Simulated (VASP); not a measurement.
Write the native input for VASP 6.6.1 that does the following.

```
Task                   : single point
Functional             : PBE
Potentials or basis    : VASP PAW PBE potentials, release 64 (Hg, Pt)
Cutoff                 : 500 eV
k mesh                 : 2 × 2 × 2
Occupations            : methfessel-paxton, width 0.19 eV
Spin                   : no spin polarisation
Dipole correction      : no
Further INCAR settings : ALGO = Normal; EDIFF = 1e-06; NBANDS = 31
```

The structure of Hg3Pt lies in POSCAR:

```
Hg3Pt
1.0
   -2.1021830000      2.1021830000      4.6325320000
    2.1021830000     -2.1021830000      4.6325320000
    2.1021830000      2.1021830000     -4.6325320000
Hg Pt
3 1
Direct
    0.7500000000      0.2500000000      0.5000000000
    0.2500000000      0.7500000000      0.5000000000
    0.5000000000      0.5000000000      0.0000000000
    0.0000000000      0.0000000000      0.0000000000
```

These files were run (other wordings do the same):

INCAR

```
SYSTEM = Hg3Pt
  PREC = Accurate
  ENCUT = 500
  EDIFF = 1E-6
  ISMEAR = 1
  SIGMA = 0.19
  LREAL = .False.
  LASPH = .True.
  NELM = 120
  ALGO = Normal
  ISIF = 2
  LWAVE = .False.
  LCHARG = .False.
  GGA = PE
  NBANDS = 31
  GGA_COMPAT = .False.
```

KPOINTS

```
Automatic mesh
0
Gamma
  2 2 2
  0 0 0
```

Potentials or basis: VASP PAW PBE potentials, release 64 (Hg, Pt).

Command:

```sh
$ cat potpaw_PBE.64/Hg/POTCAR potpaw_PBE.64/Pt/POTCAR > POTCAR
$ mpirun -np 1 vasp_std > vasp.out
```

Results of the run:

```
Pressure               : -3.0 GPa
Band gap on the k mesh : zero (bands 23 and 24 overlap by 1.95 eV)
```

Caveat: the k points lie up to 0.82 Å⁻¹ apart, too coarse for converged energies and pressures of a metal; spin-orbit coupling is left out, which moves the levels of the heavy elements.

Wall time 20 s on 1 thread of Intel Xeon 8481C, on a shared host, peak memory 0.23 GiB.
